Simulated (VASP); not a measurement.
# BP in VASP: a series of runs, part 2 of 2

VASP 6.6.1. Earlier steps stand in the parts before.

**3. Single point, PBEsol**

The input, INCAR:

```
SYSTEM = BP
PREC = Accurate ; ENCUT = 500
EDIFF = 1E-6 ; ISMEAR = 0
SIGMA = 0.01 ; LREAL = .FALSE.
LASPH = .TRUE. ; NELM = 120
ALGO = Normal ; ISIF = 2
LWAVE = .FALSE. ; LCHARG = .TRUE.
GGA = PS ; LELF = .TRUE.
LVHAR = .TRUE. ; NBANDS = 11
GGA_COMPAT = .FALSE.
```

The input, KPOINTS:

```
Automatic mesh
0
G
  8 8 8
  0 0 0
```

The input, POSCAR:

```
BP
1.0
    0.0000000000      2.2208219882      2.2208219882
    2.2208219882      0.0000000000      2.2208219882
    2.2208219882      2.2208219882      0.0000000000
B P
1 1
Direct
    0.0000000000      0.0000000000      0.0000000000
    0.2500000000      0.2500000000      0.2500000000
```

Potentials or basis: VASP PAW PBE potentials, release 64 (B, P).

Run with:

```console
$ cat potpaw_PBE.64/B/POTCAR potpaw_PBE.64/P/POTCAR > POTCAR
$ mpirun -np 1 vasp_std > vasp.out
```

OUTCAR:

```text
SYSTEM = BP
   PREC = Accurate
   ENCUT = 500
   EDIFF = 1E-6
   ISMEAR = 0
   LREAL = .FALSE.
   LASPH = .TRUE.
   NELM = 120
   ISIF = 2
   GGA = PS

 ion  position               nearest neighbor table
   1  0.000  0.000  0.000-   2 1.92   2 1.92   2 1.92   2 1.92
   2  0.250  0.250  0.250-   1 1.92   1 1.92   1 1.92   1 1.92

  LATTYP: Found a face centered cubic cell.
 ALAT       =     4.4416439764

  Lattice vectors:

 A1 = (   0.0000000000,   2.2208219882,   2.2208219882)
 A2 = (   2.2208219882,   0.0000000000,   2.2208219882)
 A3 = (   2.2208219882,   2.2208219882,   0.0000000000)

Analysis of symmetry for initial positions (statically):
=====================================================================
 Subroutine PRICEL returns:
 Original cell was already a primitive cell.

 Routine SETGRP: Setting up the symmetry group for a
 face centered cubic supercell.

 Subroutine GETGRP returns: Found 24 space group operations
 (whereof 24 operations were pure point group operations)
 out of a pool of 48 trial point group operations.

The static configuration has the point symmetry T_d .

Analysis of symmetry for dynamics (positions and initial velocities):
=====================================================================
 Subroutine PRICEL returns:
 Original cell was already a primitive cell.

 Routine SETGRP: Setting up the symmetry group for a
 face centered cubic supercell.

 Subroutine GETGRP returns: Found 24 space group operations
 (whereof 24 operations were pure point group operations)
 out of a pool of 48 trial point group operations.

The dynamic configuration has the point symmetry T_d .

 Subroutine INISYM returns: Found 24 space group operations
 (whereof 24 operations are pure point group operations),
 and found     1 'primitive' translations

----------------------------------------------------------------------------------------

                                     Primitive cell

  volume of cell :      21.9064

[... 115 lines left out ...]
   AEXX    =    0.0000 exact exchange contribution
   IVDW    =     0    specifies the selected vdW correction
   LEPSILON=     F    determine dielectric tensor
   LRPA    =     F    only Hartree local field effects (RPA)
 non-spin polarized calculation
 Gauss-broadening in eV      SIGMA  =   0.01
  energy-cutoff  :      500.00
  volume of cell :       21.91
 maximum number of plane-waves:       568
   NGX = 11   NGY = 11   NGZ = 11

 number of electron       8.0000000 magnetization

 Free energy of the ion-electron system (eV)
  ---------------------------------------------------
  ext. energy  EPLUGINS =         0.00000000
  ---------------------------------------------------
  free energy    TOTEN  =       -13.63498302 eV

  energy without entropy =      -13.63498302  energy(sigma->0) =      -13.63498302

 E-fermi :   8.2912     XC(G=0): -11.3185

 val. band max:        8.1844751401   @ k =   0.0000   0.0000   0.0000
 cond. band min:       9.2715889610   @ k =   0.3750   0.3750   0.0000
 fundamental gap:      1.0871138209
 Fermi energy:         8.2912248137

 k-point     1 :       0.0000    0.0000    0.0000
  band No.  band energies     occupation
      1      -7.9002      2.00000
      2       8.1845      2.00000
      3       8.1845      2.00000
      4       8.1845      2.00000
      5      11.6444      0.00000
      6      11.6444      0.00000
      7      11.6444      0.00000
      8      16.5196      0.00000
      9      19.8865      0.00000
     10      20.4998      0.00000
     11      20.4998      0.00000
[... 309 lines left out ...]
 k-point    24 :      -0.3750    0.2500    0.1250
  band No.  band energies     occupation
      1      -3.5956      2.00000
      2      -0.7285      2.00000
      3       3.4279      2.00000
      4       4.8420      2.00000
      5      12.2837      0.00000
      6      13.5439      0.00000
      7      16.8761      0.00000
      8      18.3142      0.00000
      9      18.8601      0.00000
     10      22.9996      0.00000
     11      25.3823      0.00000

 [... further k-points ...]

------------------------ aborting loop because EDIFF is reached ----------------------------------------

  FORCE on cell =-STRESS in cart. coord.  units (eV):
  Direction    XX          YY          ZZ          XY          YZ          ZX
  --------------------------------------------------------------------------------------
  -------------------------------------------------------------------------------------
  Total        1.3627926      1.3627926      1.3627926      0.0000000      0.0000000     -0.0000000
  in kB       99.6710657     99.6710657     99.6710657      0.0000000      0.0000000     -0.0000000
  external PRESSURE =      99.6710657 kB  Pullay stress =       0.0000000 kB

 VOLUME and BASIS-vectors are now :
 -----------------------------------------------------------------------------
  energy-cutoff  :      500.00
  volume of cell :       21.91
      direct lattice vectors                 reciprocal lattice vectors
     0.000000000  2.220821988  2.220821988    -0.225141863  0.225141863  0.225141863
     2.220821988  0.000000000  2.220821988     0.225141863 -0.225141863  0.225141863
     2.220821988  2.220821988  0.000000000     0.225141863  0.225141863 -0.225141863

 POSITION                                       TOTAL-FORCE (eV/Angst)
 -----------------------------------------------------------------------------------
      0.00000      0.00000      0.00000        -0.000000     -0.000000     -0.000000
      1.11041      1.11041      1.11041         0.000000      0.000000      0.000000
 -----------------------------------------------------------------------------------
    total drift:                               -0.000000     -0.000000      0.000000

  FREE ENERGIE OF THE ION-ELECTRON SYSTEM (eV)
  ---------------------------------------------------
  free  energy   TOTEN  =       -13.6349830239 eV

  energy  without entropy=      -13.6349830239  energy(sigma->0) =      -13.63498302
```

OSZICAR:

```text
N       E                     dE             d eps       ncg     rms          rms(c)
DAV:   1     0.777830750172E+01    0.77783E+01   -0.39147E+03   638   0.634E+02
DAV:   2    -0.138929469087E+02   -0.21671E+02   -0.20678E+02   859   0.110E+02
DAV:   3    -0.144851870874E+02   -0.59224E+00   -0.59042E+00   782   0.157E+01
DAV:   4    -0.144874584176E+02   -0.22713E-02   -0.22711E-02   738   0.113E+00
DAV:   5    -0.144874688617E+02   -0.10444E-04   -0.10444E-04   770   0.757E-02    0.771E+00
DAV:   6    -0.137654454733E+02    0.72202E+00   -0.14728E+00   722   0.535E+00    0.411E+00
DAV:   7    -0.136447320847E+02    0.12071E+00   -0.30642E-01   799   0.273E+00    0.130E+00
DAV:   8    -0.136347913998E+02    0.99407E-02   -0.27948E-02   747   0.959E-01    0.186E-01
DAV:   9    -0.136349248698E+02   -0.13347E-03   -0.69929E-04   722   0.185E-01    0.118E-01
DAV:  10    -0.136349789754E+02   -0.54106E-04   -0.10188E-04   712   0.619E-02    0.220E-02
DAV:  11    -0.136349827536E+02   -0.37781E-05   -0.73623E-06   791   0.153E-02    0.294E-02
DAV:  12    -0.136349830239E+02   -0.27030E-06   -0.19903E-06   494   0.655E-03
   1 F= -.13634983E+02 E0= -.13634983E+02  d E =-.106946E-53
```

stdout:

```text
POSCAR found type information on POSCAR B P
 POSCAR found :  2 types and       2 ions
 scaLAPACK will be used
 -----------------------------------------------------------------------------
|                                                                             |
|                                                                             |
|     You enforced a specific xc type in the INCAR file but a different       |
|     I HOPE YOU KNOW WHAT YOU ARE DOING!                                     |
|                                                                             |
 -----------------------------------------------------------------------------

 LDA part: xc-table for (Slater+PW92), standard interpolation
 POSCAR, INCAR and KPOINTS ok, starting setup
 FFT: planning ... GRIDC
 FFT: planning ... GRID_SOFT
 FFT: planning ... GRID
 WAVECAR not read
 entering main loop
```

Run time: 8.4 s. Hardware: 1 thread of Intel Xeon Platinum 8375C at 2.90GHz (Ice Lake), shared host; peak memory 0.13 GiB.

Results:

```yaml
Free_energy: -13.6350 eV
Pressure: 10.0 GPa
Band_gap_on_the_k_mesh: 1.09 eV, indirect (least direct gap 3.46 eV)
```

Caveat: the PAW data sets were made with another functional, which shifts forces and pressure a little.

**4. Single point, PBEsol**

The input, INCAR:

```
  PREC = Accurate
  ENCUT = 500
  EDIFF = 1E-6
  ISMEAR = 0
  SIGMA = 0.05
  LREAL = False
  LASPH = True
  NELM = 120
  ALGO = Normal
  ISIF = 2
  LWAVE = False
  LCHARG = False
  GGA = PS
  NBANDS = 11
  GGA_COMPAT = False
```

The input, KPOINTS:

```
regular mesh
0
Gamma
  6 6 6
```

The input, POSCAR:

```
BP
1.0
    0.0000000000      2.2208219882      2.2208219882
    2.2208219882      0.0000000000      2.2208219882
    2.2208219882      2.2208219882      0.0000000000
B P
1 1
Direct
    0.0112570932      0.0112570932     -0.0112570932
    0.2460712176      0.2460712176      0.2539287824
```

Run with:

```console
$ cat potpaw_PBE.64/B/POTCAR potpaw_PBE.64/P/POTCAR > POTCAR
$ mpirun -np 1 vasp_std > vasp.out
```

It took 7.8 s on 1 thread of Intel Xeon Platinum 8375C at 2.90GHz (Ice Lake), shared host; peak memory 0.13 GiB.

Results (log left out):

- Free energy: -13.5687 eV
- Pressure: 10.6 GPa
- Largest force: 1.450 eV/Å
- Band gap on the k mesh: 0.48 eV, indirect (least direct gap 2.57 eV)

Forces on the atoms (eV/Å):
```
B    0.000  0.000 -1.450
P    0.000  0.000  1.450
```

Stress tensor (GPa, compression positive):
```
10.82  5.11  0.00
 5.11 10.82  0.00
 0.00  0.00 10.09
```

Levels at points of the mesh, in eV from the valence-band top:
| k point | band 1 | band 2 | band 3 | band 4 | band 5 | band 6 | band 7 | band 8 | band 9 |
| --- | --- | --- | --- | --- | --- | --- | --- | --- | --- |
| (0.00, 0.00, 0.00) | -16.63 | -1.07 | -0.51 | 0.00 | 2.57 | 2.89 | 3.27 | 7.78 | 11.14 |
| (0.50, 0.00, 0.00) | -13.08 | -9.98 | -2.73 | -2.13 | 3.50 | 3.76 | 4.41 | 9.52 | 14.28 |
| (0.00, 0.00, 0.50) | -12.98 | -10.24 | -2.59 | -2.06 | 3.57 | 3.88 | 4.62 | 9.66 | 14.19 |
| (0.50, 0.50, 0.00) | -11.42 | -9.46 | -5.10 | -4.76 | 0.48 | 0.99 | 12.14 | 12.19 | 15.30 |
| (0.00, 0.50, 0.50) | -11.42 | -9.49 | -4.91 | -4.90 | 0.54 | 0.90 | 12.17 | 12.20 | 15.27 |

Caveat: the PAW data sets were made with another functional, which shifts forces and pressure a little. A k mesh can miss the band edges.

**5. Summary**

| k mesh | smearing | gap on the mesh (eV) | pressure (GPa) |
| --- | --- | --- | --- |
| 6 × 6 × 6 | gaussian 0.01 eV | 1.09 | 10.1 |
| 8 × 8 × 8 | gaussian 0.01 eV | 1.09 | 10.0 |
| 6 × 6 × 6 | gaussian 0.05 eV | 0.48 | 10.6 |

Alike in all rows: task single point; level PBEsol; potentials or basis VASP PAW PBE potentials, release 64 (B, P); no spin polarisation; cell as given; cutoff (eV) 500.

On the cell as given the gap runs from 0.48 eV (PBEsol) to 1.09 eV (PBEsol); the meshes differ, which moves gaps too.

Caveats: the PAW data sets were made with another functional, which shifts forces and pressure a little.

Absolute energies hang on the potentials; compare differences alone.
